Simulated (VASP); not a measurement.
TaV3: relaxation of cell and atoms with PBE

TaV3:

```
CELL_PARAMETERS angstrom
5.44709 0.00000 0.00000
-2.72354 4.71732 0.00000
0.00000 0.00000 4.37213
ATOMIC_POSITIONS crystal
Ta 0.33333 0.66667 0.25000
Ta 0.66667 0.33333 0.75000
V 0.83300 0.66600 0.25000
V 0.16700 0.83300 0.75000
V 0.33400 0.16700 0.25000
V 0.16700 0.33400 0.75000
V 0.83300 0.16700 0.25000
V 0.66600 0.83300 0.75000
```

- Program: VASP 6.6.1
- Task: relaxation of cell and atoms
- Functional: PBE
- Potentials or basis: VASP PAW PBE potentials, release 64 (Ta_pv, V_sv)
- Cutoff: 600 eV
- k mesh: 6 × 6 × 4
- Occupations: gaussian, width 0.1 eV
- Spin: no spin polarisation
- Dipole correction: no
- Further INCAR settings: ALGO = Fast; EDIFF = 1e-07; IBRION = 2; EDIFFG = -0.04; NSW = 90; ISIF = 3

The relaxed volume is 15.14 Å³/atom, the relaxed cell is a = 5.409 Å, b = 5.409 Å, c = 4.781 Å, α = 90.00°, β = 90.00°, γ = 120.00° and the space group after relaxing (to 0.1 Å) is P6_3/mmc (No. 194). The energy gained by relaxing is 112.4 meV/atom. The ionic steps are 10. The pressure after relaxing is 0.1 GPa. The largest force after relaxing is 0.033 eV/Å. The band gap on the k mesh is zero (bands 50 and 51 overlap by 1.09 eV).

Forces in eV/Å, atoms in the order of the input:
```
Ta   0.000  0.000  0.000
Ta   0.000  0.000  0.000
V    0.000  0.033  0.000
V   -0.029  0.017  0.000
V   -0.029 -0.017  0.000
V    0.000 -0.033  0.000
V    0.029 -0.017  0.000
V    0.029  0.017  0.000
```

Stress tensor (GPa, compression positive):
```
0.08 0.00 0.00
0.00 0.08 0.00
0.00 0.00 0.18
```

The path:
```tsv
step	energy change (eV)	largest force (eV/Å)	pressure (GPa)	volume (Å³)
1	0.0000	0.8003	16.01	112.34
2	0.1818	0.2977	-16.71	136.66
3	-0.5645	0.4411	-2.31	122.87
4	-0.8014	0.3055	-1.74	122.31
5	-0.8942	0.0952	-0.75	121.68
6	-0.8949	0.0701	-0.62	121.61
7	-0.8957	0.0516	1.00	120.51
8	-0.8968	0.0603	0.28	120.99
9	-0.8986	0.0452	0.19	121.08
10	-0.8994	0.0331	0.11	121.15
```

Final structure:
```
CELL_PARAMETERS angstrom
5.40918 0.00000 0.00000
-2.70459 4.68449 0.00000
0.00000 0.00000 4.78097
ATOMIC_POSITIONS crystal
Ta 0.33333 0.66667 0.25000
Ta 0.66667 0.33333 0.75000
V 0.84081 0.68161 0.25000
V 0.15919 0.84081 0.75000
V 0.31839 0.15919 0.25000
V 0.15919 0.31839 0.75000
V 0.84081 0.15919 0.25000
V 0.68161 0.84081 0.75000
```

Levels at points of the mesh, in eV from the Fermi level:
| k point | band 47 | band 48 | band 49 | band 50 | band 51 | band 52 | band 53 | band 54 |
| --- | --- | --- | --- | --- | --- | --- | --- | --- |
| (0.00, 0.00, 0.00) | -0.17 | -0.02 | 0.01 | 0.22 | 0.22 | 0.37 | 0.40 | 0.40 |
| (0.50, 0.00, 0.00) | -0.63 | -0.34 | -0.16 | -0.16 | 0.08 | 0.21 | 0.22 | 0.50 |
| (0.00, 0.00, 0.50) | 0.30 | 0.30 | 0.30 | 0.30 | 1.40 | 1.40 | 1.49 | 1.49 |
| (0.50, 0.00, 0.50) | -0.50 | -0.50 | -0.49 | -0.49 | -0.32 | -0.32 | 0.05 | 0.05 |

It took 22 min on 1 thread of AMD EPYC 9R45 96-Core Processor (Zen 5), on a shared host, peak memory 0.34 GiB.

Caveat: spin-orbit coupling is left out, which moves the levels of the heavy elements.
